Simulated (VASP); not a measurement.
Wanted: the native input for a VASP 6.6.1 run.

| Item | Value |
| --- | --- |
| Task | single point |
| Functional | PBE |
| Potentials or basis | VASP PAW PBE potentials, release 64 (Li_sv, O) |
| Cutoff | 750 eV |
| k mesh | 3 × 3 × 3 |
| Occupations | gaussian, width 0.15 eV |
| Spin | no spin polarisation |
| Dipole correction | no |
| Further INCAR settings | ALGO = Normal; EDIFF = 1e-06; NBANDS = 21 |

The structure of Li2O lies in POSCAR:

```
Li2O
1.0
    5.0590655758      0.0000000000      0.0000000000
   -2.5295327879      4.3812793081      0.0000000000
    0.0000000000      0.0000000000      2.7031298955
Li O
4 2
Direct
    0.5000000000      0.0000000000      0.5000000000
    0.0000000000      0.5000000000      0.5000000000
    0.5000000000      0.5000000000      0.5000000000
    0.0000000000      0.0000000000      0.5000000000
    0.3333333333      0.6666666667     -0.0001399941
    0.6666666667      0.3333333333      1.0001399941
```

The cell was built from a structure type or drawn by symmetry, and may not be a known phase.

These files were run (other wordings do the same):

INCAR

```
SYSTEM = Li2O
ALGO = Normal
EDIFF = 1E-6
ENCUT = 750
GGA = PE
GGA_COMPAT = .FALSE.
ISIF = 2
ISMEAR = 0
LASPH = .TRUE.
LCHARG = .FALSE.
LREAL = .FALSE.
LWAVE = .FALSE.
NBANDS = 21
NELM = 120
PREC = Accurate
SIGMA = 0.15
```

KPOINTS

```
k-points
0
G
  3 3 3
  0 0 0
```

Potentials or basis: VASP PAW PBE potentials, release 64 (Li_sv, O).

The run is started by

```console
$ cat potpaw_PBE.64/Li_sv/POTCAR potpaw_PBE.64/O/POTCAR > POTCAR
$ mpirun -np 1 vasp_std > vasp.out
```

Results of the run:

```yaml
Pressure: -0.2 GPa
```

Caveat: the k points lie up to 0.77 Å⁻¹ apart.

Run time: 18 s on 1 thread of Intel(R) Xeon(R) Platinum 8488C (Sapphire Rapids), on a shared host, peak memory 0.21 GiB.
